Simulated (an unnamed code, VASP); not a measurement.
## SbPt in VASP and in the unnamed code

```xyz
4
Lattice="4.0918 0.0000 0.0000 -2.0459 3.5436 0.0000 0.0000 0.0000 5.4200" Properties=species:S:1:pos:R:3 pbc="T T T"
Sb    0.0000    2.3624    1.3550
Sb    2.0459    1.1812    4.0650
Pt    0.0000    0.0000    0.0000
Pt    0.0000    0.0000    2.7100
```

Alike in both runs: functional r2SCAN; k mesh 9 × 9 × 6; occupations fermi-dirac, width 0.1 eV; no spin polarisation.

The unnamed code relaxed the structure, and its values are those at the end. VASP's run is a single point on that final structure, the one shown.

|  | VASP | unnamed code |
| --- | --- | --- |
| version | VASP 6.6.1 | unnamed code |
| potentials or method | VASP PAW PBE potentials, release 64 (Sb, Pt), cutoff 520 eV | PAW plane waves |
| valence electrons in the cell | 30 | 66 |

VASP gave:

| Item | Value |
| --- | --- |
| pressure (GPa) | 9.9 |

Q: Which values does the unnamed code return?

A: Pressure (GPa): 10.0.

VASP's potentials were made for PBE, not for r2SCAN. VASP's potentials hold 30 valence electrons a cell and the unnamed code's 66, so a difference there can come from the potentials and not from the codes. The unnamed code's warnings: stress scf threshold loose.

Neither program's run includes spin-orbit coupling.

Time and hardware:

- unnamed code: 7.8 s of wall time on 2 threads of an AMD EPYC 9R45 (Zen 5), started by `dft run input.yaml --threads 2 --pin off --max-ram 5632MiB --backend cpu --events-out ev --progress --plain --runs-dir out`.

Each run was timed once on a shared host, so it is rough. The unnamed code's time covers its whole relaxation. The unnamed code was a development build. These times show the scale of the cost.
